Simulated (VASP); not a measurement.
# AlNi3 (Fm-3m) in VASP: notebook, part 2 of 2

VASP 6.6.1. Earlier steps stand in the parts before.

## (4) Single point, LDA, collinear spin, ferromagnetic start (11.87 Å³/atom)

This run uses another cell than the first one, of 11.87 Å³/atom.

The input, INCAR:

```
SYSTEM = AlNi3
PREC = Accurate
ENCUT = 520
EDIFF = 1E-7
ISMEAR = 0
SIGMA = 0.15
LREAL = .False.
LASPH = .True.
NELM = 150
ALGO = Normal
ISIF = 2
LWAVE = .False.
LCHARG = .True.
ISPIN = 2
MAGMOM = 0 0.5 0.5 0.5
LORBIT = 11
NUPDOWN = 1.5
LMAXMIX = 4
LELF = .True.
LVHAR = .True.
NBANDS = 28
```

The input, KPOINTS:

```
regular mesh
0
Gamma
  14 14 14
  0 0 0
```

The input, POSCAR:

```
AlNi3
1.0
    0.0000000000      2.8742871579      2.8742871579
    2.8742871579      0.0000000000      2.8742871579
    2.8742871579      2.8742871579      0.0000000000
Al Ni
1 3
Direct
    0.5000000000      0.5000000000      0.5000000000
    0.2500000000      0.2500000000      0.2500000000
    0.0000000000      0.0000000000      0.0000000000
    0.7500000000      0.7500000000      0.7500000000
```

Potentials or basis: VASP PAW LDA potentials, release 64 (Al, Ni).

Command:

```bash
$ cat potpaw_LDA.64/Al/POTCAR potpaw_LDA.64/Ni/POTCAR > POTCAR
$ mpirun -np 1 vasp_std > vasp.out
```

OUTCAR:

```text
SYSTEM = AlNi3
   PREC = Accurate
   ENCUT = 520
   EDIFF = 1E-7
   ISMEAR = 0
   LREAL = .False.
   LASPH = .True.
   NELM = 150
   ISIF = 2
   ISPIN = 2
   LORBIT = 11
   NUPDOWN = 1.5

 ion  position               nearest neighbor table
   1  0.500  0.500  0.500-   2 2.49   4 2.49   2 2.49   2 2.49   2 2.49   4 2.49   4 2.49   4 2.49
                             3 2.87   3 2.87   3 2.87   3 2.87   3 2.87   3 2.87
   2  0.250  0.250  0.250-   1 2.49   3 2.49   3 2.49   3 2.49   3 2.49   1 2.49   1 2.49   1 2.49
                             4 2.87   4 2.87   4 2.87   4 2.87   4 2.87   4 2.87
   3  0.000  0.000  0.000-   2 2.49   4 2.49   4 2.49   4 2.49   4 2.49   2 2.49   2 2.49   2 2.49
                             1 2.87   1 2.87   1 2.87   1 2.87   1 2.87   1 2.87
   4  0.750  0.750  0.750-   1 2.49   3 2.49   1 2.49   1 2.49   1 2.49   3 2.49   3 2.49   3 2.49
[... 1724 lines left out ...]

 POSITION                                       TOTAL-FORCE (eV/Angst)
 -----------------------------------------------------------------------------------
      2.87429      2.87429      2.87429         0.000000      0.000000      0.000000
      1.43714      1.43714      1.43714        -0.000000     -0.000000     -0.000000
      0.00000      0.00000      0.00000         0.000000      0.000000      0.000000
      4.31143      4.31143      4.31143         0.000000      0.000000      0.000000
 -----------------------------------------------------------------------------------
    total drift:                                0.000000     -0.000000      0.000000

  FREE ENERGIE OF THE ION-ELECTRON SYSTEM (eV)
  ---------------------------------------------------
  free  energy   TOTEN  =       -25.0846095466 eV

  energy  without entropy=      -25.0218118677  energy(sigma->0) =      -25.05321071

 total charge

# of ion       s       p       d       tot
------------------------------------------
    1        0.402   0.391   0.000   0.793
    2        0.466   0.471   8.403   9.339
    3        0.467   0.459   8.346   9.272
    4        0.466   0.471   8.403   9.339
--------------------------------------------------
tot          1.800   1.793  25.151  28.743

 magnetization (x)

# of ion       s       p       d       tot
------------------------------------------
    1        0.001   0.011   0.000   0.012
    2        0.011   0.014   0.408   0.433
    3        0.005   0.013   0.548   0.567
    4        0.011   0.014   0.408   0.433
--------------------------------------------------
tot          0.029   0.053   1.363   1.445
```

Run time: 2.2 min. Hardware: 1 thread of Intel Xeon 6975P-C (Granite Rapids), shared host; peak memory 0.29 GiB.

Results:

* Free energy: -25.0846 eV
* Pressure: -17.1 GPa
* Net moment: 1.50 μB per cell
* Site moments: Al +0.01; Ni +0.43, +0.57 (each value once) μB
* Valence electrons inside the program's atomic spheres: Al 0.79; Ni 9.34, 9.27 (each value once)

Caveat: the cell stands under tension; the total moment is fixed, so each spin has its own Fermi level and the state may be an excited one.

## (5) Single point, LDA, collinear spin, ferromagnetic start (11.87 Å³/atom)

This run uses another cell than the first one, of 11.87 Å³/atom.

The input, INCAR:

```
  ALGO = Normal
  EDIFF = 1E-6
  ENCUT = 520
  GGA = CA
  ISIF = 2
  ISMEAR = 0
  ISPIN = 2
  LASPH = True
  LCHARG = False
  LMAXMIX = 4
  LORBIT = 11
  LREAL = False
  LWAVE = False
  MAGMOM = 0 0.75 0.75 0.75
  NBANDS = 28
  NELM = 150
  NUPDOWN = 2.25
  PREC = Accurate
  SIGMA = 0.15
```

The input, KPOINTS:

```
k-points
0
Gamma
  14 14 14
```

POSCAR is that of step 4.

Command:

```bash
$ cat potpaw_LDA.64/Al/POTCAR potpaw_LDA.64/Ni/POTCAR > POTCAR
$ mpirun -np 1 vasp_std > vasp.out
```

Run time: 1.9 min. Hardware: 1 thread of Intel Xeon 6975P-C (Granite Rapids), shared host; peak memory 0.3 GiB.

The run converged. Its results:

- Free energy: -24.7763 eV
- Pressure: -15.5 GPa
- Net moment: 2.25 μB per cell
- Site moments: Al +0.03; Ni +0.66, +0.79 (each value once) μB
- Valence electrons inside the program's atomic spheres: Al 0.80; Ni 9.33, 9.26 (each value once)

Caveat: the cell stands under tension; the total moment is fixed, so each spin has its own Fermi level and the state may be an excited one.

## (6) Single point, LDA, collinear spin, ferromagnetic start (10.60 Å³/atom)

This run uses another cell than the first one, of 10.60 Å³/atom.

The input, INCAR:

```
  ALGO = Normal
  EDIFF = 1E-7
  ENCUT = 520
  ISIF = 2
  ISMEAR = 0
  ISPIN = 2
  LASPH = T
  LCHARG = F
  LMAXMIX = 4
  LORBIT = 11
  LREAL = F
  LWAVE = F
  MAGMOM = 0 0.25 0.25 0.25
  NBANDS = 28
  NELM = 150
  NUPDOWN = 0.75
  PREC = Accurate
  SIGMA = 0.15
```

KPOINTS is that of step 5.

The input, POSCAR:

```
AlNi3
1.0
    0.0000000000      2.7677403110      2.7677403110
    2.7677403110      0.0000000000      2.7677403110
    2.7677403110      2.7677403110      0.0000000000
Al Ni
1 3
Direct
    0.5000000000      0.5000000000      0.5000000000
    0.2500000000      0.2500000000      0.2500000000
    0.0000000000      0.0000000000      0.0000000000
    0.7500000000      0.7500000000      0.7500000000
```

Potentials or basis: VASP PAW LDA potentials, release 64 (Al, Ni).

Command:

```bash
$ cat potpaw_LDA.64/Al/POTCAR potpaw_LDA.64/Ni/POTCAR > POTCAR
$ mpirun -np 1 vasp_std > vasp.out
```

Run time: 8.4 min. Hardware: 1 thread of Intel Xeon 8259CL, shared host; peak memory 0.29 GiB.

The run converged. Its results:

* Free energy: -25.5612 eV
* Pressure: 0.9 GPa
* Net moment: 0.75 μB per cell
* Site moments: Al +0.01; Ni +0.21, +0.30 (each value once) μB
* Valence electrons inside the program's atomic spheres: Al 0.85; Ni 9.54, 9.49 (each value once)

Caveat: the total moment is fixed, so each spin has its own Fermi level and the state may be an excited one.

## (7) Single point, LDA, collinear spin, ferromagnetic start (10.60 Å³/atom)

This run uses another cell than the first one, of 10.60 Å³/atom.

The input, INCAR:

```
PREC = Accurate
ENCUT = 520
EDIFF = 1E-6
ISMEAR = 0
SIGMA = 0.15
LREAL = F
LASPH = T
NELM = 150
ALGO = Normal
ISIF = 2
LWAVE = F
LCHARG = F
ISPIN = 2
MAGMOM = 0 1 1 1
LORBIT = 11
NUPDOWN = 3.0
LMAXMIX = 4
GGA = CA
NBANDS = 28
```

The input, KPOINTS:

```
Automatic mesh
0
Gamma
  14 14 14
```

POSCAR is that of step 6.

Command:

```bash
$ cat potpaw_LDA.64/Al/POTCAR potpaw_LDA.64/Ni/POTCAR > POTCAR
$ mpirun -np 1 vasp_std > vasp.out
```

It took 7.7 min on 1 thread of Intel Xeon 8259CL, shared host; peak memory 0.29 GiB.

It converged, with:

```
Free energy                                           : -24.3957 eV
Pressure                                              : 7.7 GPa
Net moment                                            : 3.00 μB per cell
Site moments                                          : Al +0.06; Ni +0.87, +1.00 (each value once) μB
Valence electrons inside the program's atomic spheres : Al 0.87; Ni 9.52, 9.45 (each value once)
```

Caveat: the cell stands under pressure; the total moment is fixed, so each spin has its own Fermi level and the state may be an excited one.

## (8) Summary

| fixed moment (μB) | cell | pressure (GPa) | moment (μB) |
| --- | --- | --- | --- |
| 0.75 | a = 4.136 Å, angles 60.0°, 4 atoms | -24.0 | 0.75 |
| 3.0 | a = 4.136 Å, angles 60.0°, 4 atoms | -19.3 | 3.00 |
| 1.5 | a = 4.065 Å, angles 60.0°, 4 atoms | -17.1 | 1.50 |
| 2.25 | a = 4.065 Å, angles 60.0°, 4 atoms | -15.5 | 2.25 |
| 0.75 | a = 3.914 Å, angles 60.0°, 4 atoms | 0.9 | 0.75 |
| 3.0 | a = 3.914 Å, angles 60.0°, 4 atoms | 7.7 | 3.00 |

Alike in all rows: task single point; level LDA; potentials or basis VASP PAW LDA potentials, release 64 (Al, Ni); spin collinear, ferromagnetic start; k mesh 14 × 14 × 14; cutoff (eV) 520; smearing gaussian 0.15 eV.

Caveats: the total moment is fixed, so each spin has its own Fermi level and the state may be an excited one; the cell stands under tension (at least some runs); the cell stands under pressure (at least some runs).

Absolute energies hang on the potentials; compare differences alone.
